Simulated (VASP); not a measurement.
# AlN (P6_3mc) in VASP: vibrations by perturbation theory with PBE

Aim: the vibrations by perturbation theory of AlN with PBE.

Everything below comes from runs of VASP 6.6.1. Logs are shortened: lines on timing, memory, paths and dates and some standing lists are left out, and cuts for length are marked.

## (1) The cell of the first run

It takes space group P6_3mc (No. 186, hexagonal). Conventional cell: a = 3.130 Å, b = 3.130 Å, c = 5.017 Å, α = 90.00°, β = 90.00°, γ = 120.00°. Al (site symmetry 3m) has 4 N at 1.90 to 1.91 Å within 2.5 Å. Within 2.5 Å of N (site symmetry 3m) lie 4 Al at 1.90 to 1.91 Å.

## (2) Vibrations by perturbation theory, PBE

INCAR reads:

```
PREC = Accurate
ENCUT = 520
EDIFF = 1E-8
ISMEAR = 0
SIGMA = 0.01
LREAL = F
LASPH = T
NELM = 60
ALGO = Normal
ISIF = 2
LWAVE = F
LCHARG = F
GGA = PE
IBRION = 8
NSW = 1
LEPSILON = T
```

KPOINTS reads:

```
regular mesh
0
Gamma
  9 9 5
```

POSCAR reads:

```
AlN
1.0
    3.1297569663      0.0000000289      0.0000000000
   -1.5648785082      2.7104490260      0.0000000000
    0.0000000000      0.0000000000      5.0174032534
Al N
2 2
Direct
    0.6666666667      0.3333333333      0.4992353735
    0.3333333333      0.6666666667      0.9992353735
    0.6666666667      0.3333333333      0.8807646265
    0.3333333333      0.6666666667      0.3807646265
```

Potentials or basis: VASP PAW PBE potentials, release 64 (Al, N).

On the command line:

```bash
> cat potpaw_PBE.64/Al/POTCAR potpaw_PBE.64/N/POTCAR > POTCAR
> mpirun -np 1 vasp_std > vasp.out
```

OUTCAR:

```text
PREC = Accurate
   ENCUT = 520
   EDIFF = 1E-8
   ISMEAR = 0
   LREAL = F
   LASPH = T
   NELM = 60
   ISIF = 2
   GGA = PE
   IBRION = 8
   NSW = 1
   LEPSILON = T

 ion  position               nearest neighbor table
   1  0.667  0.333  0.499-   4 1.90   4 1.90   4 1.90   3 1.91   2 3.09   2 3.09   2 3.09   2 3.09
                             2 3.09   2 3.09
   2  0.333  0.667  0.999-   3 1.90   3 1.90   3 1.90   4 1.91   1 3.09   1 3.09   1 3.09   1 3.09
                             1 3.09   1 3.09
   3  0.667  0.333  0.881-   2 1.90   2 1.90   2 1.90   1 1.91
   4  0.333  0.667  0.381-   1 1.90   1 1.90   1 1.90   2 1.91

  LATTYP: Found a hexagonal cell.
 ALAT       =     3.1297569663
 C/A-ratio  =     1.6031287117

  Lattice vectors:

 A1 = (   3.1297569663,   0.0000000289,   0.0000000000)
 A2 = (  -1.5648785082,   2.7104490260,   0.0000000000)
 A3 = (   0.0000000000,   0.0000000000,   5.0174032534)

Analysis of symmetry for initial positions (statically):
=====================================================================
 Subroutine PRICEL returns:
 Original cell was already a primitive cell.

 Routine SETGRP: Setting up the symmetry group for a
 hexagonal supercell.

 Subroutine GETGRP returns: Found 12 space group operations
 (whereof  6 operations were pure point group operations)
 out of a pool of 24 trial point group operations.

The static configuration has the point symmetry C_3v.
 The point group associated with its full space group is C_6v.

Analysis of symmetry for dynamics (positions and initial velocities):
=====================================================================
 Subroutine PRICEL returns:
 Original cell was already a primitive cell.

 Routine SETGRP: Setting up the symmetry group for a
 hexagonal supercell.

 Subroutine GETGRP returns: Found 12 space group operations
 (whereof  6 operations were pure point group operations)
 out of a pool of 24 trial point group operations.

The dynamic configuration has the point symmetry C_3v.
 The point group associated with its full space group is C_6v.

 Subroutine INISYM returns: Found 12 space group operations
 (whereof  6 operations are pure point group operations),
 and found     1 'primitive' translations

----------------------------------------------------------------------------------------

                                     Primitive cell

  volume of cell :      42.5629

  direct lattice vectors                    reciprocal lattice vectors
     3.129756966  0.000000029  0.000000000     0.319513625  0.184471282  0.000000000
    -1.564878508  2.710449026  0.000000000    -0.000000003  0.368942557  0.000000000
     0.000000000  0.000000000  5.017403253     0.000000000  0.000000000  0.199306284

  length of vectors
     3.129756966  3.129756966  5.017403253     0.368942557  0.368942557  0.199306284

  position of ions in fractional coordinates (direct lattice)
     0.666666667  0.333333333  0.499235373
     0.333333333  0.666666667  0.999235373
     0.666666667  0.333333333  0.880764627
     0.333333333  0.666666667  0.380764627

  ion indices of the primitive-cell ions
   primitive index   ion index
                 1           1
                 2           2
                 3           3
                 4           4

----------------------------------------------------------------------------------------

 KPOINTS: regular mesh

Automatic generation of k-mesh.
 Grid dimensions read from file:
 generate k-points for:    9    9    5

[... 512 lines left out ...]
 ------------------------------------------------------

 Free energy of the ion-electron system (eV)
  ---------------------------------------------------
  ---------------------------------------------------
  free energy    TOTEN  =        -0.45122241 eV

  energy without entropy =       -0.45122241

------------------------ aborting loop because EDIFF is reached ----------------------------------------

--------------------------------------- Ionic step        2  -------------------------------------------

------------------------ aborting loop because EDIFF is reached ----------------------------------------

--------------------------------------- Ionic step        3  -------------------------------------------

------------------------ aborting loop because EDIFF is reached ----------------------------------------

 PIEZOELECTRIC TENSOR FIELD DIRECTION 3  (e Angst)
 -----------------------------------------------------------------------------
     0.71643 -0.00000  0.00000           (  0.00451 -0.00000  0.00000)
    -0.00000  0.71643 -0.00000           ( -0.00000  0.00451 -0.00000)
     0.00000 -0.00000 -1.12018           (  0.00000  0.00000 -0.00471)

 PIEZOELECTRIC TENSOR FIELD DIRECTION 3  (C/m^2)
 -----------------------------------------------------------------------------
     0.26968 -0.00000  0.00000
    -0.00000  0.26968 -0.00000
     0.00000 -0.00000 -0.42166

[... ionic steps 4 to 9 ...]

--------------------------------------- Ionic step       10  -------------------------------------------

------------------------ aborting loop because EDIFF is reached ----------------------------------------

[... ionic steps 11 to 11 ...]

--------------------------------------- Ionic step       12  -------------------------------------------

 Free energy of the ion-electron system (eV)
  ---------------------------------------------------
  ---------------------------------------------------
  free energy    TOTEN  =        -0.25354955 eV

  energy without entropy =       -0.25354955

------------------------ aborting loop because EDIFF is reached ----------------------------------------

 INTERNAL STRAIN TENSOR  FOR ION    3  DIRECTION 3   (eV/Angst):
 -----------------------------------------------------------------------------
     5.04136 -0.00000 -0.00000
    -0.00000  5.04136  0.00000
    -0.00000  0.00000-11.15713

 MACROSCOPIC STATIC DIELECTRIC TENSOR (including local field effects in DFT)
 ------------------------------------------------------
           4.472977    -0.000000     0.000000
          -0.000000     4.472977    -0.000000
           0.000000     0.000000     4.694701
 ------------------------------------------------------

 PIEZOELECTRIC TENSOR (including local field effects)  for field in x, y, z        (e  Angst)
          XX          YY          ZZ          XY          YZ          ZX
  --------------------------------------------------------------------------------
  x    -0.00000     0.00000     0.00000    -0.00000    -0.00000     0.90399
  y     0.00000     0.00000     0.00000     0.00000     0.90399    -0.00000
  z     0.71643     0.71643    -1.12018    -0.00000     0.00000     0.00000

 PIEZOELECTRIC TENSOR (including local field effects)  for field in x, y, z        (C/m^2)
          XX          YY          ZZ          XY          YZ          ZX
  --------------------------------------------------------------------------------
  x    -0.00000     0.00000     0.00000    -0.00000    -0.00000     0.34028
  y     0.00000     0.00000     0.00000     0.00000     0.34028    -0.00000
  z     0.26968     0.26968    -0.42166    -0.00000     0.00000     0.00000

 BORN EFFECTIVE CHARGES (including local field effects) (in |e|, cummulative output)
 ---------------------------------------------------------------------------------
 ion    1
    1     2.51616    -0.00000    -0.00000
    2    -0.00000     2.51616     0.00000
    3    -0.00000     0.00000     2.67605
 ion    2
    1     2.51616    -0.00000     0.00000
    2    -0.00000     2.51616     0.00000
    3     0.00000    -0.00000     2.67605
 ion    3
    1    -2.51616     0.00000    -0.00000
    2     0.00000    -2.51616    -0.00000
    3    -0.00000    -0.00000    -2.67605
 ion    4
    1    -2.51616     0.00000     0.00000
    2     0.00000    -2.51616     0.00000
    3     0.00000     0.00000    -2.67605

 INTERNAL STRAIN TENSOR FOR ION    4 for displacements in x,y,z  (eV/Angst):
          X           Y           Z          XY          YZ          ZX
  --------------------------------------------------------------------------------
  x     0.00000    -0.00000     0.00000    -9.77634    -0.00000     4.78866
  y    -9.77634     9.77634     0.00000    -0.00000     4.91373    -0.00000
  z     5.04136     5.04136   -11.15713    -0.00000     0.00000    -0.00000

 SECOND DERIVATIVES (NOT SYMMETRIZED)
 ------------------------------------
               1X          1Y          1Z          2X          2Y          2Z          3X          3Y          3Z          4X          4Y          4Z
  1X   -14.929366    0.000000   -0.000000    0.644588   -0.000000    0.000000    1.488095   -0.000000    0.000000   12.796684   -0.000000   -0.000000
  1Y     0.000000  -14.929366   -0.000000   -0.000000    0.644588   -0.000000   -0.000000    1.488095    0.000000   -0.000000   12.796684   -0.000000
  1Z    -0.000000   -0.000000  -20.233548   -0.000000   -0.000000    8.235112   -0.000000   -0.000000    5.909967    0.000000    0.000000    6.088469
  2X     0.644588   -0.000000    0.000000  -14.929366    0.000000    0.000000   12.796684   -0.000000    0.000000    1.488095   -0.000000    0.000000
  2Y    -0.000000    0.644588    0.000000    0.000000  -14.929366    0.000000   -0.000000   12.796684    0.000000   -0.000000    1.488095   -0.000000
  2Z     0.000000    0.000000    8.235112    0.000000    0.000000  -20.233548   -0.000000    0.000000    6.088469    0.000000    0.000000    5.909967
  3X     1.487572   -0.000000    0.000000   12.796848   -0.000000    0.000000  -14.987052    0.000000    0.000000    0.702632   -0.000000   -0.000000
  3Y    -0.000000    1.487572    0.000000   -0.000000   12.796848   -0.000000    0.000000  -14.987052    0.000000   -0.000000    0.702632   -0.000000
  3Z     0.000000    0.000000    5.895326    0.000000    0.000000    6.096918    0.000000   -0.000000  -18.836123    0.000000    0.000000    6.843879
  4X    12.796848   -0.000000    0.000000    1.487572   -0.000000    0.000000    0.702632   -0.000000    0.000000  -14.987052    0.000000    0.000000
  4Y    -0.000000   12.796848    0.000000   -0.000000    1.487572   -0.000000   -0.000000    0.702632    0.000000    0.000000  -14.987052   -0.000000
  4Z     0.000000   -0.000000    6.096918   -0.000000   -0.000000    5.895326    0.000000    0.000000    6.843879   -0.000000    0.000000  -18.836123

 Eigenvectors and eigenvalues of the dynamical matrix
 ----------------------------------------------------

   1 f  =   21.173041 THz   133.034143 2PiTHz  706.256640 cm-1    87.564624 meV
             X         Y         Z           dx          dy          dz
      1.564878  0.903483  2.504865     0.000000    0.000000   -0.008873
     -0.000000  1.806966  5.013567     0.000000    0.000000    0.008873
      1.564878  0.903483  4.419151    -0.000000   -0.000000   -0.707051
     -0.000000  1.806966  1.910450    -0.000000   -0.000000    0.707051
[... 71 lines left out ...]
  12 f/i=    0.002183 THz     0.013716 2PiTHz    0.072815 cm-1     0.009028 meV
             X         Y         Z           dx          dy          dz
      1.564878  0.903483  2.504865     0.000000   -0.000000    0.573692
     -0.000000  1.806966  5.013567     0.000000   -0.000000    0.573692
      1.564878  0.903483  4.419151     0.000000   -0.000000    0.413373
     -0.000000  1.806966  1.910450     0.000000   -0.000000    0.413373

--------------------------------------------------------------------------------------------------------

 MACROSCOPIC STATIC DIELECTRIC TENSOR IONIC CONTRIBUTION
 ------------------------------------------------------
           3.768546    -0.000000    -0.000000
          -0.000000     3.768546    -0.000000
          -0.000000    -0.000000     5.076209
 ------------------------------------------------------

 ELASTIC MODULI CONTR FROM IONIC RELAXATION (kBar)
 Direction    XX          YY          ZZ          XY          YZ          ZX
 --------------------------------------------------------------------------------
 XX        -623.4418    303.4226    354.0849      0.0000      0.0000      0.0000
 YY         303.4226   -623.4418    354.0849      0.0000     -0.0000      0.0000
 ZZ         354.0849    354.0849   -783.5536     -0.0000     -0.0000     -0.0000
 XY           0.0000      0.0000     -0.0000   -463.4322      0.0000      0.0000
 YZ           0.0000     -0.0000     -0.0000      0.0000   -114.8301      0.0000
 ZX           0.0000      0.0000     -0.0000      0.0000      0.0000   -119.3320
 --------------------------------------------------------------------------------

 PIEZOELECTRIC TENSOR IONIC CONTR  for field in x, y, z        (C/m^2)
          XX          YY          ZZ          XY          YZ          ZX
  --------------------------------------------------------------------------------
  x     0.00000     0.00000    -0.00000     0.00000     0.00000    -0.63101
  y     0.00000    -0.00000    -0.00000     0.00000    -0.61899     0.00000
  z    -0.84804    -0.84804     1.87662     0.00000     0.00000     0.00000
```

It took 13 min on 1 thread of AMD EPYC 7R43 (Zen 3), shared host; peak memory 0.35 GiB.

What came out:

* Electronic dielectric tensor (diagonal): 4.47, 4.47, 4.69
* Born charges (mean of the diagonal): Al +2.57; N -2.57 e
* Highest phonon frequency at Γ, LO-TO splitting left out: 706 cm⁻¹

Phonon frequencies in cm⁻¹ (negative: imaginary):
```
              q point                                frequencies
(0.000, 0.000, 0.000)  0 0 0 237 237 536 595 637 637 649 649 706
```

Electronic dielectric tensor:
```
4.47 0.00 0.00
0.00 4.47 0.00
0.00 0.00 4.69
```

Born effective charge tensors (e):
atom 1, Al
```
2.52 0.00 0.00
0.00 2.52 0.00
0.00 0.00 2.68
```
atom 2, Al
```
2.52 0.00 0.00
0.00 2.52 0.00
0.00 0.00 2.68
```
atom 3, N
```
-2.52  0.00  0.00
 0.00 -2.52  0.00
 0.00  0.00 -2.68
```
atom 4, N
```
-2.52  0.00  0.00
 0.00 -2.52  0.00
 0.00  0.00 -2.68
```
